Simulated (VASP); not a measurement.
A run of VASP 6.6.1:

INCAR

```
SYSTEM = Zn3Se4
PREC = Accurate
ENCUT = 400
EDIFF = 1E-6
ISMEAR = 0
SIGMA = 0.05
LREAL = .FALSE.
LASPH = .TRUE.
NELM = 120
ALGO = Normal
ISIF = 2
LWAVE = .FALSE.
LCHARG = .FALSE.
GGA = PE
NBANDS = 39
GGA_COMPAT = .FALSE.
```

File KPOINTS:

```
Automatic mesh
0
G
  4 4 4
  0 0 0
```

POSCAR

```
Zn3Se4
1.0
    0.0000000000      5.7328569532      5.7328569532
    5.7328569532      0.0000000000      5.7328569532
    2.8664284766      2.8664284766      0.0000000000
Se Zn
4 3
Direct
    0.3235691236      0.3760134812      0.7834810875
    0.4163868939      0.8730065203      0.7423909291
    0.8267648292      0.3482676293      0.6854755024
    0.8879414822      1.0171937914      0.7355025661
    0.0544321972      0.2401551288      0.0276284584
    0.5415653182      0.0065716798     -0.0227263651
    0.4493400971      0.5137917314      0.0482483694
```

Potentials or basis: VASP PAW PBE potentials, release 64 (Se, Zn).

Launch:

```bash
$ cat potpaw_PBE.64/Se/POTCAR potpaw_PBE.64/Zn/POTCAR > POTCAR
$ mpirun -np 1 vasp_std > vasp.out
```

Hardware: 1 thread of AMD EPYC 9R45 96-Core Processor (Zen 5), on a shared host.

Task: Estimate the wall time of this run.

Result: Run time: 2 min on 1 thread of AMD EPYC 9R45 96-Core Processor (Zen 5) (shared host), peak memory 0.32 GiB. Counts: scf iterations 15, k points 36.
